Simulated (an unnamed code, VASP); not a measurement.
**W3Cl in VASP and in the unnamed code**

```
CELL_PARAMETERS angstrom
4.39038 0.00000 0.00000
0.00000 4.39038 0.00000
0.00000 0.00000 4.39038
ATOMIC_POSITIONS crystal
W 0.50000 0.00000 0.00000
W 0.00000 0.50000 0.00000
W 0.00000 0.00000 0.50000
Cl 0.00000 0.00000 0.00000
```

Alike in both runs: task relaxation of cell and atoms; functional PBE; k mesh 10 × 10 × 10; occupations gaussian, width 0.1 eV; no spin polarisation.

|  | VASP | unnamed code |
| --- | --- | --- |
| version | VASP 6.6.1 | unnamed code |
| potentials or method | VASP PAW PBE potentials, release 64 (W_sv, Cl) | scalar-relativistic, plane waves, PAW |
| plane-wave cutoff (eV) | 500 | 420 |
| valence electrons in the cell | 49 | 49 |

The unnamed code gave:

| Quantity | Value |
| --- | --- |
| gap on the k mesh at the Fermi level, each at its own relaxed structure (eV) | none |
| relaxed volume (Å³/atom) | 21.16 |
| relaxed length of the cell vector where the two differ most in proportion (Å) | 4.390 |

Q: What did VASP give for the same quantities?

A: gap on the k mesh at the Fermi level, each at its own relaxed structure (eV): none; relaxed volume (Å³/atom): 21.23; relaxed length of the cell vector where the two differ most in proportion (Å): 4.396.

A gap of «none» marks a metal or a gap that the smearing closes.

Spin-orbit coupling is off throughout.

How long it took:

|  | VASP | unnamed code |
| --- | --- | --- |
| wall time | not given | 18 s |
| run on | 1 core | 1 thread |
| processor | virtual AMD Turin | Intel Xeon Platinum 8259CL (Skylake/Cascade Lake) |
| launch command | `mpirun -np 1 vasp_std > vasp.out` | `dft run input.yaml --threads 1 --pin off --max-ram 2560MiB --backend cpu --events-out ev --progress --plain --runs-dir out` |

Each run was timed once on a shared host, so it is rough. The unnamed code's time covers its whole relaxation, of 2 steps. The unnamed code was a development build. These times show the scale of the cost.
